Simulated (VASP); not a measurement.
Runs of VASP 6.6.1 on Fe. The structure is that of space group Im-3m (No. 229), or close to it. The cells are those of the table. 

| potentials or basis | spin | cell | k mesh | cutoff (eV) | smearing | gap on the mesh (eV) | pressure (GPa) |
| --- | --- | --- | --- | --- | --- | --- | --- |
| VASP PAW LDA potentials, release 64 (Fe) | off | a = 2.338 Å, angles 109.5°, 1 atom | 16 × 16 × 16 | 600 | methfessel-paxton 0.03 eV | none | -1.5 |
| VASP PAW LDA potentials, release 64 (Fe_sv) | collinear, ferromagnetic start | a = 2.282 Å, angles 109.5°, 1 atom | 26 × 26 × 26 | 690 | fermi-dirac 0.05 eV | none | 40.4 |
| VASP PAW LDA potentials, release 64 (Fe) | off | a = 2.338 Å, angles 109.5°, 1 atom | 16 × 16 × 16 | 600 | methfessel-paxton 1 eV | none | 2.3 |
| VASP PAW LDA potentials, release 64 (Fe) | off | a = 2.338 Å, angles 109.5°, 1 atom | 16 × 16 × 16 | 600 | methfessel-paxton 0.2 eV | none | -1.5 |
| VASP PAW LDA potentials, release 64 (Fe) | off | a = 2.338 Å, angles 109.5°, 1 atom | 16 × 16 × 16 | 600 | methfessel-paxton 0.1 eV | none | -1.5 |
| VASP PAW LDA potentials, release 64 (Fe) | off | a = 2.338 Å, angles 109.5°, 1 atom | 16 × 16 × 16 | 600 | gaussian 0.6 eV | none | (b) |
| VASP PAW LDA potentials, release 64 (Fe) | off | a = 2.338 Å, angles 109.5°, 1 atom | 16 × 16 × 16 | 600 | methfessel-paxton 0.3 eV | none | (a) |
| VASP PAW LDA potentials, release 64 (Fe) | off | a = 2.338 Å, angles 109.5°, 1 atom | 16 × 16 × 16 | 600 | methfessel-paxton 0.01 eV | none | -1.5 |
| VASP PAW LDA potentials, release 64 (Fe) | off | a = 2.338 Å, angles 109.5°, 1 atom | 16 × 16 × 16 | 600 | gaussian 1 eV | none | 8.9 |

Alike in all rows: task single point; level LDA.

Task: Estimate the missing entries.

Result: (a) -1.3; (b) 3.7.

Caveats: the cell stands under pressure (at least some runs); so wide a smearing shifts energies and pressures (at least some runs).

A gap of «none» marks levels without a gap at the run's occupations.

The runs don't all hold the same shells in valence.

Timing: 9 timed runs behind this (LDA single point) took 5.5 s to 2.2 min of wall time each (median 12 s), on one MPI rank of various Intel Xeon processors. Launch command: `mpirun -np 1 vasp_std > vasp.out`. The hosts were shared with other jobs.
